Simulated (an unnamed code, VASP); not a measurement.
One calculation of InSe, two programs

```
CELL_PARAMETERS angstrom
2.00000 1.15470 8.44000
-2.00000 1.15470 8.44000
0.00000 -2.30940 8.44000
ATOMIC_POSITIONS crystal
In 0.88860 0.88860 0.88860
In 0.00000 0.00000 0.00000
Se 0.17190 0.17190 0.17190
Se 0.38350 0.38350 0.38350
```

Alike in both runs: task single point; functional PBE; k mesh 8 × 8 × 8; occupations gaussian, width 0.025 eV; no spin polarisation.

|  | VASP | unnamed code |
| --- | --- | --- |
| version | VASP 6.6.1 | unnamed code |
| potentials or method | VASP PAW PBE potentials, release 64 (In_d, Se) | unnamed-code PAW |
| plane-wave cutoff (eV) | 520 | 420 |
| valence electrons in the cell | 38 | 58 |

The unnamed code gave:

| Property | Result |
| --- | --- |
| gap on the k mesh at the Fermi level (eV) | 0.44 |
| least direct gap on the mesh (eV) | 0.44 |
| pressure (GPa) | 2.7 |
| traceless stress, the component that is largest in VASP (GPa) | -0.80 |
| rms of the force components (eV/Å) | 0.178 |

Q: Which values does VASP return?

A: gap on the k mesh at the Fermi level (eV): 0.43; least direct gap on the mesh (eV): 0.43; pressure (GPa): 2.8; traceless stress, the component that is largest in VASP (GPa): -0.80; rms of the force components (eV/Å): 0.187.

Atom by atom the forces differ by 0.009 eV/Å (rms over components). VASP's potentials hold 38 valence electrons a cell and the unnamed code's 58, so a difference there can come from the potentials and not from the codes.

Run times:

- unnamed code: 30 s of wall time on 2 threads of an Intel Xeon at 2.5 GHz (Skylake/Cascade Lake), started by `dft run input.yaml --threads 2 --pin off --max-ram 5632MiB --backend cpu --events-out ev --progress --plain --runs-dir out`.

Each run was timed once on a host shared with other jobs, which can slow it. A time includes anything else that the run computed. The unnamed code was a development build.
